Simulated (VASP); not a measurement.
# AlN (P1) in VASP: single point with PBE

Aim: the single point of AlN with PBE.

Everything below comes from runs of VASP 6.6.1. Logs are shortened: lines on timing, memory, paths and dates and some standing lists are left out, and cuts for length are marked.

## (1) The cell of the first run

The typed cell holds 4 atoms: a = 3.130 Å, b = 3.130 Å, c = 5.018 Å, α = 90.00°, β = 90.00°, γ = 120.00°.

## (2) Single point, PBE (atom 3 (N) moved +0.500 Å along Cartesian [1 1 0])

Input file INCAR:

```
SYSTEM = AlN
ALGO     = Normal         ! electronic algorithm
EDIFF    = 1E-7           ! SCF threshold, eV
ENCUT    = 520            ! plane-wave cutoff, eV
GGA      = PE             ! functional
ISIF     = 2              ! what is computed and relaxed
ISMEAR   = 0              ! smearing method
LASPH    = .True.         ! aspherical terms in the spheres
LCHARG   = .False.        ! write CHGCAR
LREAL    = .False.        ! projectors in reciprocal space
LWAVE    = .False.        ! write WAVECAR
NBANDS   = 16             ! bands
NELM     = 60             ! most SCF steps
PREC     = Accurate       ! precision mode
SIGMA    = 0.05           ! smearing width, eV
```

Input file KPOINTS:

```
k-points
0
Gamma
  12 12 6
  0 0 0
```

Input file POSCAR:

```
AlN
1.0
    3.1302395629      0.0000000000      0.0000000000
   -1.5651197815      2.7108669814      0.0000000000
    0.0000000000      0.0000000000      5.0179796548
Al N
2 2
Direct
    0.3333333333      0.6666666667      0.0017287175
    0.6666666667      0.3333333333      0.5017287175
    0.5114914342      0.7970874483      0.3832712825
    0.6666666667      0.3333333333      0.8832712825
```

Potentials or basis: VASP PAW PBE potentials, release 64 (Al, N).

Launch:

```bash
$ cat potpaw_PBE.64/Al/POTCAR potpaw_PBE.64/N/POTCAR > POTCAR
$ mpirun -np 1 vasp_std > vasp.out
```

OUTCAR:

```text
SYSTEM = AlN
   EDIFF = 1E-7
   ENCUT = 520
   GGA = PE
   ISIF = 2
   ISMEAR = 0
   LASPH = .True.
   LREAL = .False.
   NELM = 60
   PREC = Accurate

 ion  position               nearest neighbor table
   1  0.333  0.667  0.002-   4 1.90   4 1.90   4 1.90   3 1.98   2 3.09   2 3.09   2 3.09   2 3.09
                             2 3.09   2 3.09
   2  0.667  0.333  0.502-   3 1.61   3 1.84   4 1.91   3 2.37   1 3.09   1 3.09   1 3.09   1 3.09
                             1 3.09   1 3.09
   3  0.511  0.797  0.383-   2 1.61   2 1.84   1 1.98   2 2.37
   4  0.667  0.333  0.883-   1 1.90   1 1.90   1 1.90   2 1.91

  LATTYP: Found a hexagonal cell.
 ALAT       =     3.1302395629
 C/A-ratio  =     1.6030656932

  Lattice vectors:

 A1 = (   3.1302395629,   0.0000000000,   0.0000000000)
 A2 = (  -1.5651197815,   2.7108669814,   0.0000000000)
 A3 = (   0.0000000000,   0.0000000000,   5.0179796548)

Analysis of symmetry for initial positions (statically):
=====================================================================
 Subroutine PRICEL returns:
 Original cell was already a primitive cell.

 Routine SETGRP: Setting up the symmetry group for a
 hexagonal supercell.

 Subroutine GETGRP returns: Found  1 space group operations
 (whereof  1 operations were pure point group operations)
 out of a pool of 24 trial point group operations.

The static configuration has the point symmetry C_1 .

Analysis of symmetry for dynamics (positions and initial velocities):
=====================================================================
 Subroutine PRICEL returns:
 Original cell was already a primitive cell.

 Routine SETGRP: Setting up the symmetry group for a
 hexagonal supercell.

 Subroutine GETGRP returns: Found  1 space group operations
 (whereof  1 operations were pure point group operations)
 out of a pool of 24 trial point group operations.

The dynamic configuration has the point symmetry C_1 .

 Subroutine INISYM returns: Found  1 space group operations
 (whereof  1 operations are pure point group operations),
 and found     1 'primitive' translations

----------------------------------------------------------------------------------------

                                     Primitive cell

  volume of cell :      42.5809

  direct lattice vectors                    reciprocal lattice vectors
     3.130239563  0.000000000  0.000000000     0.319464367  0.184442838  0.000000000
    -1.565119781  2.710866981  0.000000000     0.000000000  0.368885676  0.000000000
     0.000000000  0.000000000  5.017979655     0.000000000  0.000000000  0.199283391

  length of vectors
     3.130239563  3.130239563  5.017979655     0.368885676  0.368885676  0.199283391

  position of ions in fractional coordinates (direct lattice)
     0.333333333  0.666666667  0.001728718
     0.666666667  0.333333333  0.501728718
     0.511491434  0.797087448  0.383271282
     0.666666667  0.333333333  0.883271282

  ion indices of the primitive-cell ions
   primitive index   ion index
                 1           1
                 2           2
                 3           3
                 4           4

----------------------------------------------------------------------------------------

 KPOINTS: k-points

Automatic generation of k-mesh.
 Grid dimensions read from file:
 generate k-points for:   12   12    6

 Generating k-lattice:

  Cartesian coordinates                     Fractional coordinates (reciprocal lattice)
     0.026622031  0.015370237  0.000000000     0.083333333 -0.000000000  0.000000000
     0.000000000  0.030740473  0.000000000     0.000000000  0.083333333  0.000000000
     0.000000000  0.000000000  0.033213898     0.000000000  0.000000000  0.166666667

  Length of vectors
     0.030740473  0.030740473  0.033213898

  Shift w.r.t. Gamma in fractional coordinates (k-lattice)
     0.000000000  0.000000000  0.000000000

 Subroutine IBZKPT returns following result:
 ===========================================

 Found    436 irreducible k-points:

 Following reciprocal coordinates:
            Coordinates               Weight
  0.000000  0.000000  0.000000      1.000000
  0.083333  0.000000  0.000000      2.000000
  0.000000  0.083333  0.000000      2.000000
 -0.083333  0.083333  0.000000      2.000000
  0.166667  0.000000  0.000000      2.000000
  0.000000  0.166667  0.000000      2.000000
[... 16 lines left out ...]
  0.166667  0.083333  0.000000      2.000000
 -0.083333  0.250000  0.000000      2.000000
 [... further k-points ...]
   k-points           NKPTS =    436   k-points in BZ     NKDIM =    436   number of bands    NBANDS=     16
   number of dos      NEDOS =    301   number of ions     NIONS =      4
   total plane-waves  NPLWV =  23040
   dimension x,y,z NGX =    24 NGY =   24 NGZ =   40
   dimension x,y,z NGXF=    48 NGYF=   48 NGZF=   80
   ions per type =               2   2
   NGX,Y,Z   is equivalent  to a cutoff of  12.75, 12.75, 13.25 a.u.
   NGXF,Y,Z  is equivalent  to a cutoff of  25.49, 25.49, 26.50 a.u.
 SYSTEM =  AlN
   PREC   = accura    normal or accurate (medium, high low for compatibility)
   ISTART =      0    job   : 0-new  1-cont  2-samecut
   ICHARG =      2    charge: 1-file 2-atom 10-const
   ISPIN  =      1    spin polarized calculation?
   LNONCOLLINEAR =      F non collinear calculations
   LSORBIT =      F    spin-orbit coupling
   LASPH  =      T    aspherical Exc in radial PAW
   ENCUT  =  520.0 eV  38.22 Ry    6.18 a.u.   5.82  5.82  9.33*2*pi/ulx,y,z
   NELM   =     60;   NELMIN=  2; NELMDL= -5     # of ELM steps
   EDIFF  = 0.1E-06   stopping-criterion for ELM
   LREAL  =      F    real-space projection
   EDIFFG = 0.1E-05   stopping-criterion for IOM
   NSW    =      0    number of steps for IOM
   IBRION =     -1    ionic relax: 0-MD 1-quasi-New 2-CG
   NFREE  =      0    steps in history (QN), initial steepest desc. (CG)
   ISIF   =      2    stress and relaxation
   ISYM   =      2    0-nonsym 1-usesym 2-fastsym
   POTIM  = 0.5000    time-step for ionic-motion
   TEBEG  =    0.0;   TEEND  =   0.0 temperature during run
   PSTRESS=    0.0 pullay stress
   NELECT =      16.0000    total number of electrons
   NUPDOWN=      -1.0000    fix difference up-down
   EMIN   =  10.00;   EMAX   =-10.00  energy-range for DOS
   EFERMI =   0.00;   METHOD = LEGACY
   ISMEAR =     0;   SIGMA  =   0.05  broadening in eV -4-tet -1-fermi 0-gaus
   EFERMI_NEDOS =   21; number of points for ismear=-14 and -15
   IALGO  =     38    algorithm
   IMIX   =      4    mixing-type and parameters
     AMIX     =   0.40;   BMIX     =  1.00
     AMIX_MAG =   1.60;   BMIX_MAG =  1.00
  volume/ion in A,a.u.               =      10.65        71.84
  Fermi-wavevector in a.u.,A,eV,Ry     =   1.181345  2.232418 18.987951  1.395575
  Thomas-Fermi vector in A             =   2.317620
   LORBIT       =      0    0 simple, 1 ext, 2 COOP (PROOUT), +10 PAW based schemes
   GGA     = PE    functional components
   LHFCALC =     F    Hartree Fock is set to
   AEXX    =    0.0000 exact exchange contribution
   IVDW    =     0    specifies the selected vdW correction
   LEPSILON=     F    determine dielectric tensor
   LRPA    =     F    only Hartree local field effects (RPA)
 non-spin polarized calculation
 Gauss-broadening in eV      SIGMA  =   0.05
  energy-cutoff  :      520.00
  volume of cell :       42.58
 maximum number of plane-waves:      1170
   NGX = 11   NGY = 11   NGZ = 19

 number of electron      15.9999999 magnetization

 Free energy of the ion-electron system (eV)
  ---------------------------------------------------
  ext. energy  EPLUGINS =         0.00000000
  ---------------------------------------------------
  free energy    TOTEN  =       -28.35921709 eV

  energy without entropy =      -28.35921709  energy(sigma->0) =      -28.35921709

 E-fermi :   6.7161     XC(G=0): -10.8249

 val. band max:        6.5245148799   @ k =   0.0000   0.0000   0.0000
 cond. band min:       9.5916159472   @ k =   0.0000   0.0000   0.0000
 fundamental gap:      3.0671010672
 Fermi energy:         6.7161476954

 k-point     1 :       0.0000    0.0000    0.0000
  band No.  band energies     occupation
      1      -9.1290      2.00000
      2      -7.0469      2.00000
      3       0.0548      2.00000
      4       4.3938      2.00000
      5       5.3452      2.00000
      6       5.6497      2.00000
[... 8 lines left out ...]
     15      19.0638      0.00000
     16      20.0713      0.00000

 k-point     2 :       0.0833    0.0000    0.0000
  band No.  band energies     occupation
      1      -9.0466      2.00000
      2      -6.9939      2.00000
      3       0.1527      2.00000
      4       4.3014      2.00000
      5       4.8428      2.00000
      6       5.5771      2.00000
[... 8 lines left out ...]
     15      19.0748      0.00000
     16      19.4339      0.00000

 k-point     3 :       0.0000    0.0833    0.0000
  band No.  band energies     occupation
      1      -9.0410      2.00000
      2      -6.9995      2.00000
      3       0.1609      2.00000
      4       4.1074      2.00000
      5       5.1014      2.00000
      6       5.3795      2.00000
[... 8 lines left out ...]
     15      18.8740      0.00000
     16      19.4137      0.00000

 k-point     4 :      -0.0833    0.0833    0.0000
  band No.  band energies     occupation
      1      -9.0421      2.00000
      2      -6.9984      2.00000
      3       0.1596      2.00000
      4       4.1271      2.00000
      5       5.0854      2.00000
      6       5.4442      2.00000
[... 8 lines left out ...]
     15      18.9060      0.00000
     16      19.3781      0.00000
[... 324 lines left out ...]
 k-point    22 :      -0.1667    0.0833    0.0000
  band No.  band energies     occupation
      1      -8.8821      2.00000
      2      -6.8972      2.00000
      3       0.3509      2.00000
      4       3.8865      2.00000
      5       4.2701      2.00000
      6       5.2723      2.00000
[... 8 lines left out ...]
     15      18.3990      0.00000
     16      19.5062      0.00000

 k-point    23 :       0.1667    0.0833    0.0000
  band No.  band energies     occupation
      1      -8.5752      2.00000
      2      -6.7231      2.00000
      3       0.7229      2.00000
      4       2.9410      2.00000
      5       3.6088      2.00000
      6       4.7764      2.00000
[... 8 lines left out ...]
     15      18.6888      0.00000
     16      19.6518      0.00000

 k-point    24 :      -0.0833    0.2500    0.0000
  band No.  band energies     occupation
      1      -8.5308      2.00000
      2      -6.7726      2.00000
      3       0.7932      2.00000
      4       2.7669      2.00000
      5       3.6658      2.00000
      6       4.7422      2.00000
[... 8 lines left out ...]
     15      18.1652      0.00000
     16      19.0608      0.00000

 [... further k-points ...]

------------------------ aborting loop because EDIFF is reached ----------------------------------------

  FORCE on cell =-STRESS in cart. coord.  units (eV):
  Direction    XX          YY          ZZ          XY          YZ          ZX
  --------------------------------------------------------------------------------------
  -------------------------------------------------------------------------------------
  Total       -0.3863044      8.0634654      1.1173855     -3.4145879      2.8026533     -1.0399684
  in kB      -14.5353511    303.4014322     42.0435079   -128.4796056    105.4545389    -39.1305588
  external PRESSURE =     110.3031963 kB  Pullay stress =       0.0000000 kB

 VOLUME and BASIS-vectors are now :
 -----------------------------------------------------------------------------
  energy-cutoff  :      520.00
  volume of cell :       42.58
      direct lattice vectors                 reciprocal lattice vectors
     3.130239563  0.000000000  0.000000000     0.319464367  0.184442838  0.000000000
    -1.565119781  2.710866981  0.000000000     0.000000000  0.368885676  0.000000000
     0.000000000  0.000000000  5.017979655     0.000000000  0.000000000  0.199283391

 POSITION                                       TOTAL-FORCE (eV/Angst)
 -----------------------------------------------------------------------------------
     -0.00000      1.80724      0.00867         0.551991      0.530920      0.384234
      1.56512      0.90362      2.51766        -0.420014      6.247059      2.659491
      0.35355      2.16080      1.92325        -0.177839     -7.036625     -2.970715
      1.56512      0.90362      4.43224         0.045862      0.258645     -0.073010
 -----------------------------------------------------------------------------------
    total drift:                               -0.000132     -0.000099      0.000702

  FREE ENERGIE OF THE ION-ELECTRON SYSTEM (eV)
  ---------------------------------------------------
  free  energy   TOTEN  =       -28.3592170938 eV

  energy  without entropy=      -28.3592170938  energy(sigma->0) =      -28.35921709
```

It took 4.4 min on 1 thread of Oxide Virtual Turin-like, shared host; peak memory 0.32 GiB.

Results:

| Property | Result |
| --- | --- |
| Free energy | -28.3592 eV |
| Pressure | 11.0 GPa |
| Largest force | 7.640 eV/Å |
| Band gap on the k mesh | 3.07 eV |

Forces in eV/Å, atoms in the order of the input:
```
Al   0.552  0.531  0.384
Al  -0.420  6.247  2.659
N   -0.178 -7.037 -2.971
N    0.046  0.259 -0.073
```

Levels at points of the mesh, in eV from the valence-band top:
| k point | band 6 | band 7 | band 8 | band 9 | band 10 | band 11 |
| --- | --- | --- | --- | --- | --- | --- |
| (0.00, 0.00, 0.00) | -0.87 | -0.68 | 0.00 | 3.07 | 5.80 | 9.09 |
| (0.50, 0.00, 0.00) | -3.02 | -1.56 | -1.08 | 3.45 | 5.63 | 6.89 |
| (0.00, 0.50, 0.00) | -3.02 | -2.32 | -1.10 | 4.93 | 6.17 | 7.58 |
| (0.50, 0.50, 0.00) | -2.57 | -2.21 | -1.29 | 5.12 | 5.55 | 6.88 |
| (0.00, 0.00, 0.50) | -1.17 | -1.09 | -0.17 | 4.95 | 5.55 | 9.12 |
| (0.50, 0.00, 0.50) | -2.52 | -2.23 | -1.95 | 5.31 | 5.48 | 7.55 |
| (0.00, 0.50, 0.50) | -1.78 | -1.60 | -1.18 | 4.03 | 4.25 | 8.02 |
| (0.50, 0.50, 0.50) | -1.87 | -1.76 | -1.16 | 4.01 | 4.46 | 7.91 |

Caveat: the cell differs from its parent crystal (atom 3 (N) moved +0.500 Å along Cartesian [1 1 0]); the stress differs along the axes, from -1 to 30 GPa; forces of over 1 eV/Å act on the atoms, so gaps and moduli don't describe the material at rest.
